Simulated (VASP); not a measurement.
# GaAs: electric field gradients with PBE

The system is GaAs.

```
Ga As
1.0
    -0.02827    2.81272    2.81272
     2.81272   -0.02827    2.81272
     2.81272    2.81272   -0.02827
Ga As
1 1
Cartesian
  0.0000 0.0000 0.0000
  4.1979 4.1979 4.1979
```

This cell differs from its parent crystal: equal xy, yz and zx shear strains of -1 %.

- Program: VASP 6.6.1
- Task: electric field gradients
- Functional: PBE
- Potentials or basis: VASP PAW PBE potentials, release 64 (Ga_d, As)
- Cutoff: 400 eV
- k mesh: 11 × 11 × 11
- Occupations: fermi-dirac, width 0.05 eV
- Spin: no spin polarisation
- Dipole correction: no
- Further INCAR settings: ALGO = Normal; EDIFF = 1e-08; NBANDS = 16

| Property | Result |
| --- | --- |
| Pressure | 3.3 GPa |
| Largest force | 0.147 eV/Å |
| Band gap on the k mesh | 0.49 eV |
| Largest electric field gradient by atom | Ga -8.4; As -8.7 V/Å² |

Forces on the atoms (eV/Å):
```
Ga   0.085  0.085  0.085
As  -0.085 -0.085 -0.085
```

Stress tensor (GPa, compression positive):
```
3.32 0.81 0.81
0.81 3.32 0.81
0.81 0.81 3.32
```

Levels at points of the mesh, in eV from the valence-band top:
```
           k point  band 7  band 8  band 9  band 10  band 11  band 12
(0.00, 0.00, 0.00)   -0.04   -0.04    0.00     0.49     3.64     3.64
```

Electric field gradients, principal values (V/Å²):
```csv
atom,least,middle,greatest (by size)
1 Ga,4.224,4.224,-8.449
2 As,4.335,4.335,-8.670
```

It took 50 s on 1 thread of Intel(R) Xeon(R) Platinum 8559C (Emerald Rapids), with other jobs on the host, peak memory 0.21 GiB.

Caveat: the cell differs from its parent crystal (equal xy, yz and zx shear strains of -1 %); the cell stands under pressure; semilocal functionals underestimate gaps, and a narrow one can read as zero; without QUAD_EFG the Cq values of the log hold for a quadrupole moment of 1 mb, not for the nuclei. A k mesh can miss the band edges.
